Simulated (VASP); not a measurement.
# BP (v_hb.b) in VASP: single point with PBE+D3(BJ)

Aim: the single point of BP (v_hb.b) with PBE+D3(BJ).

All numbers are computed with VASP 6.6.1; they aren't measurements. Logs are shortened: lines on timing, memory, paths and dates and some standing lists are left out, and cuts for length are marked.

### 1 The cell of the first run

The cell holds a slab with vacuum, 2 atoms: a = 3.206 Å, b = 3.206 Å, c = 18.200 Å, α = 90.00°, β = 90.00°, γ = 120.00°.

### 2 Single point, PBE+D3(BJ)

INCAR

```
  PREC = Accurate
  ENCUT = 420
  EDIFF = 1E-6
  ISMEAR = 0
  SIGMA = 0.04
  LREAL = False
  LASPH = True
  NELM = 120
  ALGO = Normal
  ISIF = 2
  LWAVE = False
  LCHARG = False
  LDIPOL = True
  IDIPOL = 3
  DIPOL = 0.5 0.5 0.603
  GGA = PE
  IVDW = 12
  NBANDS = 11
  GGA_COMPAT = False
  NELMDL = -8
```

KPOINTS

```
regular mesh
0
Gamma
  12 12 1
```

POSCAR

```
BP
1.0
    3.2056406790      0.0000000000      0.0000000000
   -1.6028203395      2.7761662634      0.0000000000
    0.0000000000      0.0000000000     18.2000000000
B P
1 1
Direct
    0.0000000000      0.0000000000      0.6029474405
    0.6666666667      0.3333333333      0.6025642985
```

Potentials or basis: VASP PAW PBE potentials, release 64 (B, P).

Command:

```bash
$ cat potpaw_PBE.64/B/POTCAR potpaw_PBE.64/P/POTCAR > POTCAR
$ mpirun -np 1 vasp_std > vasp.out
```

OUTCAR:

```text
PREC = Accurate
   ENCUT = 420
   EDIFF = 1E-6
   ISMEAR = 0
   LREAL = False
   LASPH = True
   NELM = 120
   ISIF = 2
   GGA = PE
   IVDW = 12
   NELMDL = -8
 IVDW          = 12

 ion  position               nearest neighbor table
   1  0.000  0.000  0.603-   2 1.85   2 1.85   2 1.85
   2  0.667  0.333  0.603-   1 1.85   1 1.85   1 1.85

  LATTYP: Found a hexagonal cell.
 ALAT       =     3.2056406790
 C/A-ratio  =     5.6774922153

  Lattice vectors:

 A1 = (   3.2056406790,   0.0000000000,   0.0000000000)
 A2 = (  -1.6028203395,   2.7761662634,   0.0000000000)
 A3 = (   0.0000000000,   0.0000000000,  18.2000000000)

Analysis of symmetry for initial positions (statically):
=====================================================================
 Subroutine PRICEL returns:
 Original cell was already a primitive cell.

 Routine SETGRP: Setting up the symmetry group for a
 hexagonal supercell.

 Subroutine GETGRP returns: Found  6 space group operations
 (whereof  6 operations were pure point group operations)
 out of a pool of 24 trial point group operations.

The static configuration has the point symmetry C_3v.

Analysis of symmetry for dynamics (positions and initial velocities):
=====================================================================
 Subroutine PRICEL returns:
 Original cell was already a primitive cell.

 Routine SETGRP: Setting up the symmetry group for a
 hexagonal supercell.

 Subroutine GETGRP returns: Found  6 space group operations
 (whereof  6 operations were pure point group operations)
 out of a pool of 24 trial point group operations.

The dynamic configuration has the point symmetry C_3v.

 Subroutine INISYM returns: Found  6 space group operations
 (whereof  6 operations are pure point group operations),
 and found     1 'primitive' translations

----------------------------------------------------------------------------------------

                                     Primitive cell

  volume of cell :     161.9689

  direct lattice vectors                    reciprocal lattice vectors
     3.205640679  0.000000000  0.000000000     0.311950122  0.180104487  0.000000000
    -1.602820340  2.776166263  0.000000000     0.000000000  0.360208973  0.000000000
     0.000000000  0.000000000 18.200000000     0.000000000  0.000000000  0.054945055

  length of vectors
     3.205640679  3.205640679 18.200000000     0.360208973  0.360208973  0.054945055

  position of ions in fractional coordinates (direct lattice)
     0.000000000  0.000000000  0.602947441
     0.666666667  0.333333333  0.602564298

  ion indices of the primitive-cell ions
   primitive index   ion index
                 1           1
                 2           2

----------------------------------------------------------------------------------------

 KPOINTS: regular mesh

Automatic generation of k-mesh.
 Grid dimensions read from file:
 generate k-points for:   12   12    1

 Generating k-lattice:

  Cartesian coordinates                     Fractional coordinates (reciprocal lattice)
     0.025995843  0.015008707  0.000000000     0.083333333  0.000000000  0.000000000
     0.000000000  0.030017414  0.000000000     0.000000000  0.083333333  0.000000000
     0.000000000  0.000000000  0.054945055     0.000000000  0.000000000  1.000000000

  Length of vectors
     0.030017414  0.030017414  0.054945055

  Shift w.r.t. Gamma in fractional coordinates (k-lattice)
     0.000000000  0.000000000  0.000000000

 Subroutine IBZKPT returns following result:
 ===========================================

 Found     19 irreducible k-points:

 Following reciprocal coordinates:
            Coordinates               Weight
  0.000000  0.000000  0.000000      1.000000
  0.083333  0.000000  0.000000      6.000000
  0.166667  0.000000  0.000000      6.000000
  0.250000  0.000000  0.000000      6.000000
  0.333333  0.000000  0.000000      6.000000
  0.416667  0.000000  0.000000      6.000000
[... 11 lines left out ...]
  0.333333  0.250000  0.000000     12.000000
  0.333333  0.333333  0.000000      2.000000
   k-points           NKPTS =     19   k-points in BZ     NKDIM =     19   number of bands    NBANDS=     11
   number of dos      NEDOS =    301   number of ions     NIONS =      2
   total plane-waves  NPLWV =  72576
   dimension x,y,z NGX =    24 NGY =   24 NGZ =  126
   dimension x,y,z NGXF=    48 NGYF=   48 NGZF=  252
   ions per type =               1   1
   NGX,Y,Z   is equivalent  to a cutoff of  12.45, 12.45, 11.51 a.u.
   NGXF,Y,Z  is equivalent  to a cutoff of  24.89, 24.89, 23.02 a.u.
 SYSTEM =  unknown system
   PREC   = accura    normal or accurate (medium, high low for compatibility)
   ISTART =      0    job   : 0-new  1-cont  2-samecut
   ICHARG =      2    charge: 1-file 2-atom 10-const
   ISPIN  =      1    spin polarized calculation?
   LNONCOLLINEAR =      F non collinear calculations
   LSORBIT =      F    spin-orbit coupling
   LASPH  =      T    aspherical Exc in radial PAW
   ENCUT  =  420.0 eV  30.87 Ry    5.56 a.u.   5.36  5.36 30.41*2*pi/ulx,y,z
   NELM   =    120;   NELMIN=  2; NELMDL= -8     # of ELM steps
   EDIFF  = 0.1E-05   stopping-criterion for ELM
   LREAL  =      F    real-space projection
   EDIFFG = 0.1E-04   stopping-criterion for IOM
   NSW    =      0    number of steps for IOM
   IBRION =     -1    ionic relax: 0-MD 1-quasi-New 2-CG
   NFREE  =      0    steps in history (QN), initial steepest desc. (CG)
   ISIF   =      2    stress and relaxation
   ISYM   =      2    0-nonsym 1-usesym 2-fastsym
   POTIM  = 0.5000    time-step for ionic-motion
   TEBEG  =    0.0;   TEEND  =   0.0 temperature during run
   PSTRESS=    0.0 pullay stress
   NELECT =       8.0000    total number of electrons
   NUPDOWN=      -1.0000    fix difference up-down
   EMIN   =  10.00;   EMAX   =-10.00  energy-range for DOS
   EFERMI =   0.00;   METHOD = LEGACY
   ISMEAR =     0;   SIGMA  =   0.04  broadening in eV -4-tet -1-fermi 0-gaus
   EFERMI_NEDOS =   21; number of points for ismear=-14 and -15
   IALGO  =     38    algorithm
   IMIX   =      4    mixing-type and parameters
     AMIX     =   0.40;   BMIX     =  1.00
     AMIX_MAG =   1.60;   BMIX_MAG =  1.00
  volume/ion in A,a.u.               =      80.98       546.51
  Fermi-wavevector in a.u.,A,eV,Ry     =   0.600658  1.135080  4.908854  0.360791
  Thomas-Fermi vector in A             =   1.652600
   LORBIT       =      0    0 simple, 1 ext, 2 COOP (PROOUT), +10 PAW based schemes
   GGA     = PE    functional components
   LHFCALC =     F    Hartree Fock is set to
   AEXX    =    0.0000 exact exchange contribution
   IVDW    =    12    specifies the selected vdW correction
   LEPSILON=     F    determine dielectric tensor
   LRPA    =     F    only Hartree local field effects (RPA)
 non-spin polarized calculation
 Gauss-broadening in eV      SIGMA  =   0.04
  energy-cutoff  :      420.00
  volume of cell :      161.97
 maximum number of plane-waves:      3217
 NGX is ok and might be reduce to    24
   NGX = 11   NGY = 11   NGZ = 61

 dipolmoment           0.000000      0.000000     -0.000000 electrons x Angstroem

 number of electron       8.0000000 magnetization

 dipolmoment           0.000000      0.000000      0.000140 electrons x Angstroem

 Free energy of the ion-electron system (eV)
  ---------------------------------------------------
  ext. energy  EPLUGINS =         0.00000000
  ---------------------------------------------------
  free energy    TOTEN  =       -12.17058245 eV

  energy without entropy =      -12.17058245  energy(sigma->0) =      -12.17058245

 E-fermi :  -3.1193     XC(G=0):  -2.3581

 val. band max:       -3.3488290713   @ k =   0.3333   0.3333   0.0000
 cond. band min:      -2.4486431104   @ k =   0.3333   0.3333   0.0000
 fundamental gap:      0.9001859609
 Fermi energy:        -3.1193346298

 k-point     1 :       0.0000    0.0000    0.0000
  band No.  band energies     occupation
      1     -17.0555      2.00000
      2      -7.5118      2.00000
      3      -4.9880      2.00000
      4      -4.9880      2.00000
      5       0.4088      0.00000
      6       1.3392      0.00000
      7       1.3392      0.00000
      8       1.5769      0.00000
      9       1.9113      0.00000
     10       2.3830      0.00000
     11       3.2700      0.00000

 k-point     2 :       0.0833    0.0000    0.0000
  band No.  band energies     occupation
      1     -16.9494      2.00000
      2      -7.3968      2.00000
      3      -5.5252      2.00000
      4      -5.1935      2.00000
      5       0.5272      0.00000
      6       1.1539      0.00000
      7       1.7092      0.00000
      8       1.7720      0.00000
      9       2.0647      0.00000
     10       2.8763      0.00000
     11       3.4008      0.00000

 k-point     3 :       0.1667    0.0000    0.0000
  band No.  band energies     occupation
      1     -16.6341      2.00000
      2      -7.0544      2.00000
      3      -6.7908      2.00000
      4      -5.6679      2.00000
      5       0.6297      0.00000
      6       1.0209      0.00000
      7       2.1030      0.00000
      8       2.4757      0.00000
      9       2.9231      0.00000
     10       3.4173      0.00000
     11       3.8172      0.00000

 k-point     4 :       0.2500    0.0000    0.0000
  band No.  band energies     occupation
      1     -16.1202      2.00000
      2      -8.3057      2.00000
      3      -6.4950      2.00000
      4      -6.1868      2.00000
      5       0.2229      0.00000
      6       1.6127      0.00000
      7       1.7999      0.00000
      8       2.7800      0.00000
      9       3.1499      0.00000
     10       4.4594      0.00000
     11       4.6064      0.00000

 k-point     5 :       0.3333    0.0000    0.0000
  band No.  band energies     occupation
      1     -15.4371      2.00000
      2      -9.8001      2.00000
      3      -6.6149      2.00000
      4      -5.7465      2.00000
      5      -0.1502      0.00000
      6       0.1996      0.00000
      7       2.4975      0.00000
      8       3.6909      0.00000
      9       4.0895      0.00000
     10       5.3618      0.00000
     11       5.5041      0.00000
[... 141 lines left out ...]
 k-point    16 :       0.4167    0.1667    0.0000
  band No.  band energies     occupation
      1     -14.0030      2.00000
      2     -11.4753      2.00000
      3      -8.3475      2.00000
      4      -4.0665      2.00000
      5      -1.9542      0.00000
      6       1.5234      0.00000
      7       4.2189      0.00000
      8       4.7306      0.00000
      9       5.7827      0.00000
     10       6.7453      0.00000
     11       7.0671      0.00000

 k-point    17 :       0.2500    0.2500    0.0000
  band No.  band energies     occupation
      1     -14.4632      2.00000
      2     -10.5370      2.00000
      3      -8.7312      2.00000
      4      -4.6341      2.00000
      5      -1.0880      0.00000
      6       2.8294      0.00000
      7       3.8046      0.00000
      8       3.8589      0.00000
      9       4.5583      0.00000
     10       5.4163      0.00000
     11       5.5890      0.00000

 k-point    18 :       0.3333    0.2500    0.0000
  band No.  band energies     occupation
      1     -13.8616      2.00000
      2     -11.1878      2.00000
      3      -9.1944      2.00000
      4      -3.8442      2.00000
      5      -1.9917      0.00000
      6       3.1517      0.00000
      7       3.4061      0.00000
      8       4.7209      0.00000
      9       5.7796      0.00000
     10       6.6402      0.00000
     11       6.9075      0.00000

 k-point    19 :       0.3333    0.3333    0.0000
  band No.  band energies     occupation
      1     -13.6041      2.00000
      2     -11.2585      2.00000
      3      -9.6256      2.00000
      4      -3.3488      2.00000
      5      -2.4486      0.00000
      6       3.0479      0.00000
      7       3.9785      0.00000
      8       5.1661      0.00000
      9       6.3014      0.00000
     10       7.3036      0.00000
     11       7.3984      0.00000

------------------------ aborting loop because EDIFF is reached ----------------------------------------

 vacuum level on the upper side and lower side of the slab       (xc-potential included)        -0.189        -0.199

 Edisp (eV)   -0.25746

 E8    (eV) :    -0.1012

  FORCE on cell =-STRESS in cart. coord.  units (eV):
  Direction    XX          YY          ZZ          XY          YZ          ZX
  --------------------------------------------------------------------------------------
  -------------------------------------------------------------------------------------
  Total      -0.04183    -0.04183    -0.00557     0.00000     0.00000     0.00000
  in kB      -0.41378    -0.41378    -0.05505     0.00000     0.00000     0.00000
  external pressure =       -0.29 kB  Pullay stress =        0.00 kB

 VOLUME and BASIS-vectors are now :
 -----------------------------------------------------------------------------
  energy-cutoff  :      420.00
  volume of cell :      161.97
      direct lattice vectors                 reciprocal lattice vectors
     3.205640679  0.000000000  0.000000000     0.311950122  0.180104487  0.000000000
    -1.602820340  2.776166263  0.000000000     0.000000000  0.360208973  0.000000000
     0.000000000  0.000000000 18.200000000     0.000000000  0.000000000  0.054945055

 POSITION                                       TOTAL-FORCE (eV/Angst)
 -----------------------------------------------------------------------------------
      0.00000      0.00000     10.97364        -0.000000      0.000000     -0.018029
      1.60282      0.92539     10.96667         0.000000      0.000000      0.018029
 -----------------------------------------------------------------------------------
    total drift:                                0.000000     -0.000000     -0.000250

  FREE ENERGIE OF THE ION-ELECTRON SYSTEM (eV)
  ---------------------------------------------------
  free  energy   TOTEN  =       -12.4280388833 eV

  energy  without entropy=      -12.4280388833  energy(sigma->0) =      -12.42803888

 vacuum level on the upper side and lower side of the slab         1.675         1.667
```

It took 35 s on 1 thread of Intel Xeon Platinum 8259CL at 2.50GHz (Skylake/Cascade Lake), shared host; peak memory 0.26 GiB.

What came out:

| Item | Value |
| --- | --- |
| Free energy | -12.4280 eV |
| Largest force | 0.018 eV/Å |
| Band gap on the k mesh | 0.90 eV, direct |
| Dispersion energy per atom | -0.129 eV |

Forces in eV/Å, atoms in the order of the input:
```
B    0.000  0.000 -0.018
P    0.000  0.000  0.018
```
